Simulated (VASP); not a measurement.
A run of VASP 6.6.1 is set up as follows.

Contents of POSCAR:

```
GaN
1.0
    0.0000000000      2.1085153689      2.1085153689
    2.1085153689      0.0000000000      2.1085153689
    2.1085153689      2.1085153689      0.0000000000
Ga N
1 1
Direct
    0.5000000000      0.5000000000      0.5000000000
    0.0000000000      0.0000000000      0.0000000000
```

File INCAR.step1:

```
SYSTEM = GaN
PREC = Accurate ; ENCUT = 520
EDIFF = 1E-5 ; ISMEAR = 0
SIGMA = 0.01 ; LREAL = .False.
LASPH = .True. ; NELM = 80
ALGO = Normal ; ISIF = 2
LWAVE = .True. ; LCHARG = .False.
GGA = PE ; NBANDS = 16
```

File INCAR.step2:

```
SYSTEM = GaN
PREC = Accurate ; ENCUT = 520
EDIFF = 1E-7 ; ISMEAR = 0
SIGMA = 0.01 ; LREAL = .False.
LASPH = .True. ; NELM = 80
ALGO = Normal ; ISIF = 2
LWAVE = .False. ; LCHARG = .False.
GGA = PE ; LHFCALC = .True.
HFSCREEN = 0.2079 ; PRECFOCK = Normal
ISTART = 1 ; NBANDS = 16
```

KPOINTS

```
regular mesh
0
Gamma
  6 6 6
  0 0 0
```

Potentials or basis: VASP PAW PBE potentials, release 64 (Ga_d, N).

Command:

```sh
$ cat potpaw_PBE.64/Ga_d/POTCAR potpaw_PBE.64/N/POTCAR > POTCAR
$ cp INCAR.step1 INCAR
$ mpirun -np 1 vasp_std > vasp.out
$ cp INCAR.step2 INCAR
$ mpirun -np 1 vasp_std > vasp.out
```

(1) Estimate the band gap on the k mesh.

(2) Predict the pressure.

Answers

(1) 1.89 eV (least direct gap 4.16 eV).

(2) -0.5 GPa.

Caveat: the k points lie up to 0.43 Å⁻¹ apart; the PAW data sets were made with another functional, which shifts forces and pressure a little.

Timing: the HSE06 single point behind this (2 atoms in its input) needed 31 min of wall time on one MPI rank of Intel Xeon Platinum 8259CL (Skylake/Cascade Lake). The host was shared with other jobs, which can slow a run.
